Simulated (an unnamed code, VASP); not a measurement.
**Os in VASP and in the unnamed code**

```xyz
1
Lattice="2.7065 0.0000 0.0000 -1.3533 2.3439 0.0000 0.0000 0.0000 2.4855" Properties=species:S:1:pos:R:3 pbc="T T T"
Os    0.0000    0.0000    0.0000
```

Alike in both runs: task relaxation of cell and atoms; functional PBE; k mesh 18 × 18 × 16; occupations gaussian, width 0.1 eV; no spin polarisation.

```csv
,VASP,unnamed code
version,VASP 6.6.1,unnamed code
potentials or method,"VASP PAW PBE potentials, release 64 (Os)","scalar-relativistic, plane waves, PAW"
plane-wave cutoff (eV),600,420
valence electrons in the cell,8,16
```

|  | VASP | unnamed code | unnamed code less VASP |
| --- | --- | --- | --- |
| gap on the k mesh at the Fermi level, each at its own relaxed structure (eV) | none | none | - |
| relaxed volume (Å³/atom) | 15.79 | 15.79 | +0.002 |
| relaxed length of the cell vector where the two differ most in proportion (Å) | 2.567 | 2.569 | +0.0016 |

A gap of «none» marks a metal or a gap that the smearing closes. VASP's potentials hold 8 valence electrons a cell and the unnamed code's 16, so a difference there can come from the potentials and not from the codes.

Neither program's run includes spin-orbit coupling.
